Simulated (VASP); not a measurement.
# MoSeS in VASP: single point with PBEsol

Aim: the single point of MoSeS with PBEsol.

Everything below comes from runs of VASP 6.6.1. Logs are shortened: lines on timing, memory, paths and dates and some standing lists are left out, and cuts for length are marked.

### Step 1. The cell of the first run

The cell holds a slab with vacuum, 3 atoms: a = 3.203 Å, b = 3.203 Å, c = 25.506 Å, α = 90.00°, β = 90.00°, γ = 120.00°.

### Step 2. Single point, PBEsol

INCAR reads:

```
SYSTEM = MoSeS
  PREC = Accurate
  ENCUT = 400
  EDIFF = 1E-6
  ISMEAR = 0
  SIGMA = 0.04
  LREAL = .False.
  LASPH = .True.
  NELM = 120
  ALGO = Normal
  ISIF = 2
  LWAVE = .False.
  LCHARG = .True.
  LDIPOL = .True.
  IDIPOL = 3
  DIPOL = 0.5 0.5 0.637
  GGA = PS
  LELF = .True.
  LVHAR = .True.
  LVACPOTAV = .True.
  NBANDS = 20
  GGA_COMPAT = .False.
  NELMDL = -8
```

KPOINTS reads:

```
Automatic mesh
0
Gamma
  12 12 1
  0 0 0
```

POSCAR reads:

```
MoSeS
1.0
    3.2029171196      0.0000000000      0.0000000000
   -1.6014585598      2.7738075918      0.0000000000
    0.0000000000      0.0000000000     25.5060974895
S Mo Se
1 1 1
Direct
    0.3333333333      0.6666666667      0.5737174231
    1.0000000000      0.0000000000      0.6351754818
    0.3333333333      0.6666666667      0.7017292261
```

Potentials or basis: VASP PAW PBE potentials, release 64 (S, Mo_sv, Se).

Command:

```console
$ cat potpaw_PBE.64/S/POTCAR potpaw_PBE.64/Mo_sv/POTCAR potpaw_PBE.64/Se/POTCAR > POTCAR
$ mpirun -np 1 vasp_std > vasp.out
```

OUTCAR:

```text
SYSTEM = MoSeS
   PREC = Accurate
   ENCUT = 400
   EDIFF = 1E-6
   ISMEAR = 0
   LREAL = .False.
   LASPH = .True.
   NELM = 120
   ISIF = 2
   GGA = PS
   NELMDL = -8

 ion  position               nearest neighbor table
   1  0.333  0.667  0.574-   2 2.42   2 2.42   2 2.42
   2  0.000  0.000  0.635-   1 2.42   1 2.42   1 2.42   3 2.51   3 2.51   3 2.51
   3  0.333  0.667  0.702-   2 2.51   2 2.51   2 2.51

  LATTYP: Found a hexagonal cell.
 ALAT       =     3.2029171196
 C/A-ratio  =     7.9633960346

  Lattice vectors:

 A1 = (   3.2029171196,   0.0000000000,   0.0000000000)
 A2 = (  -1.6014585598,   2.7738075918,   0.0000000000)
 A3 = (   0.0000000000,   0.0000000000,  25.5060974895)

Analysis of symmetry for initial positions (statically):
=====================================================================
 Subroutine PRICEL returns:
 Original cell was already a primitive cell.

 Routine SETGRP: Setting up the symmetry group for a
 hexagonal supercell.

 Subroutine GETGRP returns: Found  6 space group operations
 (whereof  6 operations were pure point group operations)
 out of a pool of 24 trial point group operations.

The static configuration has the point symmetry C_3v.

Analysis of symmetry for dynamics (positions and initial velocities):
=====================================================================
 Subroutine PRICEL returns:
 Original cell was already a primitive cell.

 Routine SETGRP: Setting up the symmetry group for a
 hexagonal supercell.

 Subroutine GETGRP returns: Found  6 space group operations
 (whereof  6 operations were pure point group operations)
 out of a pool of 24 trial point group operations.

The dynamic configuration has the point symmetry C_3v.

 Subroutine INISYM returns: Found  6 space group operations
 (whereof  6 operations are pure point group operations),
 and found     1 'primitive' translations

----------------------------------------------------------------------------------------

                                     Primitive cell

  volume of cell :     226.6032

  direct lattice vectors                    reciprocal lattice vectors
     3.202917120  0.000000000  0.000000000     0.312215384  0.180257636  0.000000000
    -1.601458560  2.773807592  0.000000000     0.000000000  0.360515273  0.000000000
     0.000000000  0.000000000 25.506097490     0.000000000  0.000000000  0.039206311

  length of vectors
     3.202917120  3.202917120 25.506097490     0.360515273  0.360515273  0.039206311

  position of ions in fractional coordinates (direct lattice)
     0.333333333  0.666666667  0.573717423
     0.000000000  0.000000000  0.635175482
     0.333333333  0.666666667  0.701729226

  ion indices of the primitive-cell ions
   primitive index   ion index
                 1           1
                 2           2
                 3           3

----------------------------------------------------------------------------------------

 KPOINTS: Automatic mesh

Automatic generation of k-mesh.
 Grid dimensions read from file:
 generate k-points for:   12   12    1

 Generating k-lattice:

  Cartesian coordinates                     Fractional coordinates (reciprocal lattice)
     0.026017949  0.015021470  0.000000000     0.083333333  0.000000000  0.000000000
     0.000000000  0.030042939  0.000000000     0.000000000  0.083333333  0.000000000
     0.000000000  0.000000000  0.039206311     0.000000000  0.000000000  1.000000000

  Length of vectors
     0.030042939  0.030042939  0.039206311

  Shift w.r.t. Gamma in fractional coordinates (k-lattice)
     0.000000000  0.000000000  0.000000000

 Subroutine IBZKPT returns following result:
 ===========================================

 Found     19 irreducible k-points:

 Following reciprocal coordinates:
            Coordinates               Weight
  0.000000  0.000000  0.000000      1.000000
  0.083333  0.000000  0.000000      6.000000
  0.166667  0.000000  0.000000      6.000000
  0.250000  0.000000  0.000000      6.000000
  0.333333  0.000000  0.000000      6.000000
  0.416667 -0.000000  0.000000      6.000000
[... 11 lines left out ...]
  0.333333  0.250000  0.000000     12.000000
  0.333333  0.333333  0.000000      2.000000
   k-points           NKPTS =     19   k-points in BZ     NKDIM =     19   number of bands    NBANDS=     20
   number of dos      NEDOS =    301   number of ions     NIONS =      3
   total plane-waves  NPLWV =  96768
   dimension x,y,z NGX =    24 NGY =   24 NGZ =  168
   dimension x,y,z NGXF=    48 NGYF=   48 NGZF=  336
   ions per type =               1   1   1
   NGX,Y,Z   is equivalent  to a cutoff of  12.46, 12.46, 10.95 a.u.
   NGXF,Y,Z  is equivalent  to a cutoff of  24.91, 24.91, 21.90 a.u.
 SYSTEM =  MoSeS
   PREC   = accura    normal or accurate (medium, high low for compatibility)
   ISTART =      0    job   : 0-new  1-cont  2-samecut
   ICHARG =      2    charge: 1-file 2-atom 10-const
   ISPIN  =      1    spin polarized calculation?
   LNONCOLLINEAR =      F non collinear calculations
   LSORBIT =      F    spin-orbit coupling
   LASPH  =      T    aspherical Exc in radial PAW
   ENCUT  =  400.0 eV  29.40 Ry    5.42 a.u.   5.22  5.22 41.59*2*pi/ulx,y,z
   NELM   =    120;   NELMIN=  2; NELMDL= -8     # of ELM steps
   EDIFF  = 0.1E-05   stopping-criterion for ELM
   LREAL  =      F    real-space projection
   EDIFFG = 0.1E-04   stopping-criterion for IOM
   NSW    =      0    number of steps for IOM
   IBRION =     -1    ionic relax: 0-MD 1-quasi-New 2-CG
   NFREE  =      0    steps in history (QN), initial steepest desc. (CG)
   ISIF   =      2    stress and relaxation
   ISYM   =      2    0-nonsym 1-usesym 2-fastsym
   POTIM  = 0.5000    time-step for ionic-motion
   TEBEG  =    0.0;   TEEND  =   0.0 temperature during run
   PSTRESS=    0.0 pullay stress
   NELECT =      26.0000    total number of electrons
   NUPDOWN=      -1.0000    fix difference up-down
   EMIN   =  10.00;   EMAX   =-10.00  energy-range for DOS
   EFERMI =   0.00;   METHOD = LEGACY
   ISMEAR =     0;   SIGMA  =   0.04  broadening in eV -4-tet -1-fermi 0-gaus
   EFERMI_NEDOS =   21; number of points for ismear=-14 and -15
   IALGO  =     38    algorithm
   IMIX   =      4    mixing-type and parameters
     AMIX     =   0.40;   BMIX     =  1.00
     AMIX_MAG =   1.60;   BMIX_MAG =  1.00
  volume/ion in A,a.u.               =      75.53       509.73
  Fermi-wavevector in a.u.,A,eV,Ry     =   0.795507  1.503290  8.610191  0.632831
  Thomas-Fermi vector in A             =   1.901848
   LORBIT       =      0    0 simple, 1 ext, 2 COOP (PROOUT), +10 PAW based schemes
   GGA     = PS    functional components
   LHFCALC =     F    Hartree Fock is set to
   AEXX    =    0.0000 exact exchange contribution
   IVDW    =     0    specifies the selected vdW correction
   LEPSILON=     F    determine dielectric tensor
   LRPA    =     F    only Hartree local field effects (RPA)
 non-spin polarized calculation
 Gauss-broadening in eV      SIGMA  =   0.04
  energy-cutoff  :      400.00
  volume of cell :      226.60
 maximum number of plane-waves:      4151
 NGX is ok and might be reduce to    24
   NGX = 11   NGY = 11   NGZ = 83

 dipolmoment           0.000000      0.000000      0.000022 electrons x Angstroem

 number of electron      25.9999997 magnetization

 dipolmoment           0.000000      0.000000     -0.033142 electrons x Angstroem

 Free energy of the ion-electron system (eV)
  ---------------------------------------------------
  ext. energy  EPLUGINS =         0.00000000
  ---------------------------------------------------
  free energy    TOTEN  =       -22.46537399 eV

  energy without entropy =      -22.46537399  energy(sigma->0) =      -22.46537399

 E-fermi :  -2.2951     XC(G=0):  -3.1214

 val. band max:       -2.6152340691   @ k =   0.3333   0.3333   0.0000
 cond. band min:      -0.9264686658   @ k =   0.1667   0.1667   0.0000
 fundamental gap:      1.6887654033
 Fermi energy:        -2.2951085161

 k-point     1 :       0.0000    0.0000    0.0000
  band No.  band energies     occupation
      1     -63.3167      2.00000
      2     -37.5285      2.00000
      3     -37.2821      2.00000
      4     -37.2821      2.00000
      5     -16.9715      2.00000
      6     -15.6272      2.00000
[... 12 lines left out ...]
     19       2.9678      0.00000
     20       3.0153      0.00000

 k-point     2 :       0.0833    0.0000    0.0000
  band No.  band energies     occupation
      1     -63.3143      2.00000
      2     -37.5236      2.00000
      3     -37.3062      2.00000
      4     -37.2875      2.00000
      5     -16.8682      2.00000
      6     -15.5736      2.00000
[... 12 lines left out ...]
     19       3.1409      0.00000
     20       3.1608      0.00000

 k-point     3 :       0.1667    0.0000    0.0000
  band No.  band energies     occupation
      1     -63.3080      2.00000
      2     -37.5104      2.00000
      3     -37.3714      2.00000
      4     -37.3025      2.00000
      5     -16.5725      2.00000
      6     -15.4205      2.00000
[... 12 lines left out ...]
     19       3.5419      0.00000
     20       3.5767      0.00000

 k-point     4 :       0.2500    0.0000    0.0000
  band No.  band energies     occupation
      1     -63.2993      2.00000
      2     -37.4924      2.00000
      3     -37.4593      2.00000
      4     -37.3229      2.00000
      5     -16.1292      2.00000
      6     -15.1928      2.00000
[... 12 lines left out ...]
     19       4.1353      0.00000
     20       4.2296      0.00000

 k-point     5 :       0.3333    0.0000    0.0000
  band No.  band energies     occupation
      1     -63.2905      2.00000
      2     -37.5461      2.00000
      3     -37.4743      2.00000
      4     -37.3432      2.00000
      5     -15.6237      2.00000
      6     -14.9359      2.00000
[... 12 lines left out ...]
     19       4.7570      0.00000
     20       4.9431      0.00000

 k-point     6 :       0.4167   -0.0000    0.0000
  band No.  band energies     occupation
      1     -63.2841      2.00000
      2     -37.6089      2.00000
      3     -37.4610      2.00000
      4     -37.3581      2.00000
      5     -15.1994      2.00000
      6     -14.7173      2.00000
[... 12 lines left out ...]
     19       4.8197      0.00000
     20       4.9855      0.00000

 k-point     7 :       0.5000    0.0000    0.0000
  band No.  band energies     occupation
      1     -63.2818      2.00000
      2     -37.6316      2.00000
      3     -37.4560      2.00000
      4     -37.3634      2.00000
      5     -15.0311      2.00000
      6     -14.6250      2.00000
[... 12 lines left out ...]
     19       5.0040      0.00000
     20       5.2316      0.00000
[... 162 lines left out ...]
 k-point    15 :       0.3333    0.1667    0.0000
  band No.  band energies     occupation
      1     -63.2818      2.00000
      2     -37.5880      2.00000
      3     -37.4561      2.00000
      4     -37.4086      2.00000
      5     -15.0538      2.00000
      6     -14.6221      2.00000
[... 12 lines left out ...]
     19       5.4719      0.00000
     20       5.9810      0.00000

 k-point    16 :       0.4167    0.1667    0.0000
  band No.  band energies     occupation
      1     -63.2798      2.00000
      2     -37.6031      2.00000
      3     -37.4519      2.00000
      4     -37.4181      2.00000
      5     -14.9077      2.00000
      6     -14.5356      2.00000
[... 12 lines left out ...]
     19       6.0068      0.00000
     20       6.3966      0.00000

 k-point    17 :       0.2500    0.2500    0.0000
  band No.  band energies     occupation
      1     -63.2818      2.00000
      2     -37.5673      2.00000
      3     -37.4561      2.00000
      4     -37.4297      2.00000
      5     -15.0614      2.00000
      6     -14.6208      2.00000
[... 12 lines left out ...]
     19       5.3980      0.00000
     20       5.8265      0.00000

 k-point    18 :       0.3333    0.2500    0.0000
  band No.  band energies     occupation
      1     -63.2786      2.00000
      2     -37.5714      2.00000
      3     -37.4647      2.00000
      4     -37.4495      2.00000
      5     -14.8359      2.00000
      6     -14.4819      2.00000
[... 12 lines left out ...]
     19       5.2697      0.00000
     20       6.3890      0.00000

 k-point    19 :       0.3333    0.3333    0.0000
  band No.  band energies     occupation
      1     -63.2774      2.00000
      2     -37.5447      2.00000
      3     -37.5061      2.00000
      4     -37.4471      2.00000
      5     -14.7558      2.00000
      6     -14.4259      2.00000
[... 12 lines left out ...]
     19       4.4857      0.00000
     20       6.7593      0.00000

------------------------ aborting loop because EDIFF is reached ----------------------------------------

  FORCE on cell =-STRESS in cart. coord.  units (eV):
  Direction    XX          YY          ZZ          XY          YZ          ZX
  --------------------------------------------------------------------------------------
  -------------------------------------------------------------------------------------
  Total       -0.4458538     -0.4458538     -1.2299815      0.0000000     -0.0000000      0.0000000
  in kB       -3.1523685     -3.1523685     -8.6964725      0.0000000     -0.0000000      0.0000000
  external PRESSURE =      -5.0004032 kB  Pullay stress =       0.0000000 kB

 VOLUME and BASIS-vectors are now :
 -----------------------------------------------------------------------------
  energy-cutoff  :      400.00
  volume of cell :      226.60
      direct lattice vectors                 reciprocal lattice vectors
     3.202917120  0.000000000  0.000000000     0.312215384  0.180257636  0.000000000
    -1.601458560  2.773807592  0.000000000     0.000000000  0.360515273  0.000000000
     0.000000000  0.000000000 25.506097490     0.000000000  0.000000000  0.039206311

 POSITION                                       TOTAL-FORCE (eV/Angst)
 -----------------------------------------------------------------------------------
     -0.00000      1.84921     14.63329        -0.000000      0.000000      0.686903
      0.00000      0.00000     16.20085        -0.000000      0.000000     -0.663437
     -0.00000      1.84921     17.89837         0.000000      0.000000     -0.023466
 -----------------------------------------------------------------------------------
    total drift:                                0.000000     -0.000000     -0.000223

  FREE ENERGIE OF THE ION-ELECTRON SYSTEM (eV)
  ---------------------------------------------------
  free  energy   TOTEN  =       -22.4653739929 eV

  energy  without entropy=      -22.4653739929  energy(sigma->0) =      -22.46537399

 vacuum level on the upper side and lower side of the slab         2.668         3.344
```

Wall time 1.9 min (1 thread of Intel Xeon 8481C, shared host); peak memory 0.3 GiB.

Results:

```yaml
Free_energy: -22.4654 eV
Largest_force: 0.687 eV/Å
Band_gap_on_the_k_mesh: 1.69 eV (least direct gap 1.73 eV)
```

Forces on the atoms (eV/Å):
```
S    0.000  0.000  0.687
Mo   0.000  0.000 -0.663
Se   0.000  0.000 -0.023
```

Caveat: the PAW data sets were made with another functional, which shifts forces and pressure a little.
